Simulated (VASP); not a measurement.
**MgO: single point with PBE-based global hybrid with 35 % exact exchange**

The system is MgO.

```
Mg O
1.0
     0.00000    2.10850    2.10850
     2.10850    0.00000    2.10850
     2.10850    2.10850    0.00000
Mg O
1 1
Cartesian
  0.0000 0.0000 0.0000
  2.1085 2.1085 2.1085
```

```yaml
Program: VASP 6.6.1
Task: single point
Functional: PBE-based global hybrid with 35 % exact exchange
Potentials_or_basis: VASP PAW PBE potentials, release 64 (Mg, O)
Cutoff: 520 eV
k_mesh: 4 × 4 × 4
Occupations: gaussian, width 0.01 eV
Spin: no spin polarisation
Dipole_correction: no
Grid_for_exact_exchange_PRECFOCK: Normal
Share_of_exact_exchange: 0.35
Further_INCAR_settings: ALGO = Normal; EDIFF = 1e-06; NBANDS = 11
```

- Pressure: -4.3 GPa
- Band gap on the k mesh: 8.24 eV

Levels at points of the mesh, in eV from the valence-band top:
```
           k point  band 1  band 2  band 3  band 4  band 5  band 6  band 7  band 8
(0.00, 0.00, 0.00)  -19.42    0.00    0.00    0.00    8.24   19.66   19.66   19.66
(0.50, 0.00, 0.00)  -18.06   -5.04   -0.73   -0.73   11.48   16.86   20.23   20.23
(0.50, 0.50, 0.00)  -17.77   -4.49   -1.51   -1.51   12.66   13.71   17.35   23.40
```

Run time: 2.4 min on 1 thread of Intel Xeon 8259CL, with other jobs on the host, peak memory 0.15 GiB.

Caveat: the k points lie up to 0.65 Å⁻¹ apart; the PAW data sets were made with another functional, which shifts forces and pressure a little.
